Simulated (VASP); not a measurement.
# Re (P6_3/mmc) in VASP: single point with PBE

Aim: the single point of Re with PBE.

Program: VASP 6.6.1. These are calculated values, not measurements. Logs are shortened: lines on timing, memory, paths and dates and some standing lists are left out, and cuts for length are marked.

## 1. The cell of the first run

It takes space group P6_3/mmc (No. 194, hexagonal). The conventional cell has a = 2.761 Å, b = 2.761 Å, c = 4.458 Å, α = 90.00°, β = 90.00°, γ = 120.00°. Within 3.6 Å of Re (site symmetry -6m2) lie 12 Re at 2.74 to 2.76 Å.

## 2. Single point, PBE

Input file INCAR:

```
SYSTEM = Re
ALGO = Normal ; EDIFF = 1E-6
ENCUT = 600 ; GGA = PE
GGA_COMPAT = .False. ; ISIF = 2
ISMEAR = 0 ; LASPH = .True.
LCHARG = .False. ; LREAL = .False.
LWAVE = .False. ; NBANDS = 14
NELM = 120 ; PREC = Accurate
SIGMA = 0.1
```

Input file KPOINTS:

```
k-points
0
Gamma
  6 6 4
  0 0 0
```

Input file POSCAR:

```
Re
1.0
    2.7608000000      0.0000000000      0.0000000000
   -1.3804000000      2.3909229348      0.0000000000
    0.0000000000      0.0000000000      4.4582000000
Re
2
Direct
    0.3333333333      0.6666666667      0.2500000000
    0.6666666667      0.3333333333      0.7500000000
```

Potentials or basis: VASP PAW PBE potentials, release 64 (Re).

Run with:

```
> cat potpaw_PBE.64/Re/POTCAR > POTCAR
> mpirun -np 1 vasp_std > vasp.out
```

OUTCAR:

```text
SYSTEM = Re
   EDIFF = 1E-6
   ENCUT = 600
   GGA = PE
   ISIF = 2
   ISMEAR = 0
   LASPH = .True.
   LREAL = .False.
   NELM = 120
   PREC = Accurate

 ion  position               nearest neighbor table
   1  0.333  0.667  0.250-   2 2.74   2 2.74   2 2.74   2 2.74   2 2.74   2 2.74
   2  0.667  0.333  0.750-   1 2.74   1 2.74   1 2.74   1 2.74   1 2.74   1 2.74

  LATTYP: Found a hexagonal cell.
 ALAT       =     2.7608000000
 C/A-ratio  =     1.6148217908

  Lattice vectors:

 A1 = (   2.7608000000,   0.0000000000,   0.0000000000)
 A2 = (  -1.3804000000,   2.3909229348,   0.0000000000)
 A3 = (   0.0000000000,   0.0000000000,   4.4582000000)

Analysis of symmetry for initial positions (statically):
=====================================================================
 Subroutine PRICEL returns:
 Original cell was already a primitive cell.

 Routine SETGRP: Setting up the symmetry group for a
 hexagonal supercell.

 Subroutine GETGRP returns: Found 24 space group operations
 (whereof 12 operations were pure point group operations)
 out of a pool of 24 trial point group operations.

The static configuration has the point symmetry D_3d.
 The point group associated with its full space group is D_6h.

Analysis of symmetry for dynamics (positions and initial velocities):
=====================================================================
 Subroutine PRICEL returns:
 Original cell was already a primitive cell.

 Routine SETGRP: Setting up the symmetry group for a
 hexagonal supercell.

 Subroutine GETGRP returns: Found 24 space group operations
 (whereof 12 operations were pure point group operations)
 out of a pool of 24 trial point group operations.

The dynamic configuration has the point symmetry D_3d.
 The point group associated with its full space group is D_6h.

 Subroutine INISYM returns: Found 24 space group operations
 (whereof 12 operations are pure point group operations),
 and found     1 'primitive' translations

----------------------------------------------------------------------------------------

                                     Primitive cell

  volume of cell :      29.4280

  direct lattice vectors                    reciprocal lattice vectors
     2.760800000  0.000000000  0.000000000     0.362213851  0.209124264  0.000000000
    -1.380400000  2.390922935  0.000000000     0.000000000  0.418248529  0.000000000
     0.000000000  0.000000000  4.458200000     0.000000000  0.000000000  0.224305774

  length of vectors
     2.760800000  2.760800000  4.458200000     0.418248529  0.418248529  0.224305774

  position of ions in fractional coordinates (direct lattice)
     0.333333333  0.666666667  0.250000000
     0.666666667  0.333333333  0.750000000

  ion indices of the primitive-cell ions
   primitive index   ion index
                 1           1
                 2           2

----------------------------------------------------------------------------------------

 KPOINTS: k-points

Automatic generation of k-mesh.
 Grid dimensions read from file:
 generate k-points for:    6    6    4

 Generating k-lattice:

  Cartesian coordinates                     Fractional coordinates (reciprocal lattice)
     0.060368975  0.034854044  0.000000000     0.166666667 -0.000000000  0.000000000
     0.000000000  0.069708088  0.000000000     0.000000000  0.166666667  0.000000000
     0.000000000  0.000000000  0.056076443     0.000000000  0.000000000  0.250000000

  Length of vectors
     0.069708088  0.069708088  0.056076443

  Shift w.r.t. Gamma in fractional coordinates (k-lattice)
     0.000000000  0.000000000  0.000000000

 Subroutine IBZKPT returns following result:
 ===========================================

 Found     21 irreducible k-points:

 Following reciprocal coordinates:
            Coordinates               Weight
  0.000000  0.000000  0.000000      1.000000
  0.166667 -0.000000  0.000000      6.000000
  0.333333 -0.000000  0.000000      6.000000
  0.500000 -0.000000  0.000000      3.000000
  0.166667  0.166667  0.000000      6.000000
  0.333333  0.166667  0.000000     12.000000
[... 13 lines left out ...]
  0.333333  0.166667  0.500000     12.000000
  0.333333  0.333333  0.500000      2.000000
   k-points           NKPTS =     21   k-points in BZ     NKDIM =     21   number of bands    NBANDS=     14
   number of dos      NEDOS =    301   number of ions     NIONS =      2
   total plane-waves  NPLWV =  20736
   dimension x,y,z NGX =    24 NGY =   24 NGZ =   36
   dimension x,y,z NGXF=    48 NGYF=   48 NGZF=   72
   ions per type =               2
   NGX,Y,Z   is equivalent  to a cutoff of  14.45, 14.45, 13.42 a.u.
   NGXF,Y,Z  is equivalent  to a cutoff of  28.90, 28.90, 26.85 a.u.
 SYSTEM =  Re
   PREC   = accura    normal or accurate (medium, high low for compatibility)
   ISTART =      0    job   : 0-new  1-cont  2-samecut
   ICHARG =      2    charge: 1-file 2-atom 10-const
   ISPIN  =      1    spin polarized calculation?
   LNONCOLLINEAR =      F non collinear calculations
   LSORBIT =      F    spin-orbit coupling
   LASPH  =      T    aspherical Exc in radial PAW
   ENCUT  =  600.0 eV  44.10 Ry    6.64 a.u.   5.51  5.51  8.90*2*pi/ulx,y,z
   NELM   =    120;   NELMIN=  2; NELMDL= -5     # of ELM steps
   EDIFF  = 0.1E-05   stopping-criterion for ELM
   LREAL  =      F    real-space projection
   EDIFFG = 0.1E-04   stopping-criterion for IOM
   NSW    =      0    number of steps for IOM
   IBRION =     -1    ionic relax: 0-MD 1-quasi-New 2-CG
   NFREE  =      0    steps in history (QN), initial steepest desc. (CG)
   ISIF   =      2    stress and relaxation
   ISYM   =      2    0-nonsym 1-usesym 2-fastsym
   POTIM  = 0.5000    time-step for ionic-motion
   TEBEG  =    0.0;   TEEND  =   0.0 temperature during run
   PSTRESS=    0.0 pullay stress
   NELECT =      14.0000    total number of electrons
   NUPDOWN=      -1.0000    fix difference up-down
   EMIN   =  10.00;   EMAX   =-10.00  energy-range for DOS
   EFERMI =   0.00;   METHOD = LEGACY
   ISMEAR =     0;   SIGMA  =   0.10  broadening in eV -4-tet -1-fermi 0-gaus
   EFERMI_NEDOS =   21; number of points for ismear=-14 and -15
   IALGO  =     38    algorithm
   IMIX   =      4    mixing-type and parameters
     AMIX     =   0.40;   BMIX     =  1.00
     AMIX_MAG =   1.60;   BMIX_MAG =  1.00
  volume/ion in A,a.u.               =      14.71        99.29
  Fermi-wavevector in a.u.,A,eV,Ry     =   1.278000  2.415070 22.222174  1.633284
  Thomas-Fermi vector in A             =   2.410568
   LORBIT       =      0    0 simple, 1 ext, 2 COOP (PROOUT), +10 PAW based schemes
   GGA     = PE    functional components
   LHFCALC =     F    Hartree Fock is set to
   AEXX    =    0.0000 exact exchange contribution
   IVDW    =     0    specifies the selected vdW correction
   LEPSILON=     F    determine dielectric tensor
   LRPA    =     F    only Hartree local field effects (RPA)
 non-spin polarized calculation
 Gauss-broadening in eV      SIGMA  =   0.10
  energy-cutoff  :      600.00
  volume of cell :       29.43
 maximum number of plane-waves:      1014
 NGX is ok and might be reduce to    24

 number of electron      14.0000000 magnetization

 Free energy of the ion-electron system (eV)
  ---------------------------------------------------
  ext. energy  EPLUGINS =         0.00000000
  ---------------------------------------------------
  free energy    TOTEN  =       -24.86083907 eV

  energy without entropy =      -24.85531277  energy(sigma->0) =      -24.85807592

 E-fermi :   7.8505     XC(G=0): -13.7320

 val. band max:        7.8042547129   @ k =   0.1667   0.1667   0.5000
 cond. band min:       7.8532192508   @ k =   0.3333   0.3333   0.0000
 fundamental gap:      0.0489645379
 Fermi energy:         7.8505462954

 k-point     1 :       0.0000    0.0000    0.0000
  band No.  band energies     occupation
      1      -1.9797      2.00000
      2       1.2653      2.00000
      3       6.3021      2.00000
      4       6.3066      2.00000
      5       6.3066      2.00000
      6       7.1434      2.00000
      7       7.1434      2.00000
      8       8.0658      0.00233
      9       8.0658      0.00233
     10       8.4996      0.00000
     11      11.2407      0.00000
     12      11.2407      0.00000
     13      17.8978      0.00000
     14      22.0395      0.00000

 k-point     2 :       0.1667   -0.0000    0.0000
  band No.  band energies     occupation
      1      -0.9044      2.00000
      2       2.1900      2.00000
      3       5.0928      2.00000
      4       5.8823      2.00000
      5       6.4333      2.00000
      6       7.3259      2.00000
      7       7.3575      2.00000
      8       7.4894      2.00000
      9       7.6697      1.98944
     10       8.1008      0.00040
     11      11.6816      0.00000
     12      14.3815      0.00000
     13      17.7183      0.00000
     14      24.0612      0.00000

 k-point     3 :       0.3333   -0.0000    0.0000
  band No.  band energies     occupation
      1       1.2570      2.00000
      2       2.4596      2.00000
      3       3.4961      2.00000
      4       5.2072      2.00000
      5       6.3474      2.00000
      6       6.4769      2.00000
      7       6.8547      2.00000
      8       9.9532      0.00000
      9       9.9676      0.00000
     10      10.5122      0.00000
     11      12.1302      0.00000
     12      17.0746      0.00000
     13      18.3732      0.00000
     14      20.1832      0.00000

 k-point     4 :       0.5000   -0.0000    0.0000
  band No.  band energies     occupation
      1       1.9109      2.00000
      2       2.0525      2.00000
      3       2.6341      2.00000
      4       5.9421      2.00000
      5       6.1478      2.00000
      6       6.5092      2.00000
      7       7.2816      2.00000
      8      11.8485      0.00000
      9      12.2467      0.00000
     10      12.3825      0.00000
     11      13.9405      0.00000
     12      14.9545      0.00000
     13      18.0870      0.00000
     14      20.3183      0.00000

 k-point     5 :       0.1667    0.1667    0.0000
  band No.  band energies     occupation
      1       0.8895      2.00000
      2       3.3638      2.00000
      3       4.1057      2.00000
      4       4.1524      2.00000
      5       6.0153      2.00000
      6       6.1473      2.00000
      7       7.4841      2.00000
      8       8.2331      0.00000
      9       9.4755      0.00000
     10      10.3840      0.00000
     11      11.7598      0.00000
[... 225 lines left out ...]
 k-point    19 :       0.1667    0.1667    0.5000
  band No.  band energies     occupation
      1       2.2681      2.00000
      2       2.2681      2.00000
      3       4.4652      2.00000
      4       4.4652      2.00000
      5       5.4794      2.00000
      6       5.4794      2.00000
      7       7.8043      1.48731
      8       7.8043      1.48731
      9      10.8272      0.00000
     10      10.8272      0.00000
     11      11.5289      0.00000
     12      11.5289      0.00000
     13      22.6557      0.00000
     14      22.6557      0.00000

 k-point    20 :       0.3333    0.1667    0.5000
  band No.  band energies     occupation
      1       2.3396      2.00000
      2       2.3396      2.00000
      3       4.3479      2.00000
      4       4.3479      2.00000
      5       6.2639      2.00000
      6       6.2639      2.00000
      7       8.1694      0.00001
      8       8.1694      0.00001
      9      11.7536      0.00000
     10      11.7536      0.00000
     11      13.9777      0.00000
     12      13.9777      0.00000
     13      19.4728      0.00000
     14      19.4728      0.00000

 k-point    21 :       0.3333    0.3333    0.5000
  band No.  band energies     occupation
      1       3.3386      2.00000
      2       3.3386      2.00000
      3       4.1539      2.00000
      4       4.1539      2.00000
      5       5.7386      2.00000
      6       5.7386      2.00000
      7       7.9548      0.14024
      8       7.9548      0.14024
      9      11.2438      0.00000
     10      11.2438      0.00000
     11      17.4159      0.00000
     12      17.4159      0.00000
     13      18.3408      0.00000
     14      18.3408      0.00000

------------------------ aborting loop because EDIFF is reached ----------------------------------------

  FORCE on cell =-STRESS in cart. coord.  units (eV):
  Direction    XX          YY          ZZ          XY          YZ          ZX
  --------------------------------------------------------------------------------------
  -------------------------------------------------------------------------------------
  Total        1.0353343      1.0353343      1.3128779      0.0000000     -0.0000000      0.0000000
  in kB       56.3678033     56.3678033     71.4784065      0.0000000     -0.0000000      0.0000000
  external PRESSURE =      61.4046710 kB  Pullay stress =       0.0000000 kB

 VOLUME and BASIS-vectors are now :
 -----------------------------------------------------------------------------
  energy-cutoff  :      600.00
  volume of cell :       29.43
      direct lattice vectors                 reciprocal lattice vectors
     2.760800000  0.000000000  0.000000000     0.362213851  0.209124264  0.000000000
    -1.380400000  2.390922935  0.000000000     0.000000000  0.418248529  0.000000000
     0.000000000  0.000000000  4.458200000     0.000000000  0.000000000  0.224305774

 POSITION                                       TOTAL-FORCE (eV/Angst)
 -----------------------------------------------------------------------------------
     -0.00000      1.59395      1.11455        -0.000000     -0.000000      0.000000
      1.38040      0.79697      3.34365         0.000000      0.000000      0.000000
 -----------------------------------------------------------------------------------
    total drift:                               -0.000000      0.000000     -0.000000

  FREE ENERGIE OF THE ION-ELECTRON SYSTEM (eV)
  ---------------------------------------------------
  free  energy   TOTEN  =       -24.8608390660 eV

  energy  without entropy=      -24.8553127734  energy(sigma->0) =      -24.85807592
```

It took 11 s on 1 thread of Intel Xeon (Emerald Rapids), shared host; peak memory 0.15 GiB.

What came out:

| Quantity | Value |
| --- | --- |
| Free energy | -24.8608 eV |
| Pressure | 6.1 GPa |
| Band gap on the k mesh | zero (bands 7 and 8 overlap by 2.80 eV) |

Caveat: the k points lie up to 0.44 Å⁻¹ apart, too coarse for converged energies and pressures of a metal; spin-orbit coupling is left out, which moves the levels of the heavy elements.

The gap in the log of VASP goes by the Fermi energy; the results here count the filled bands.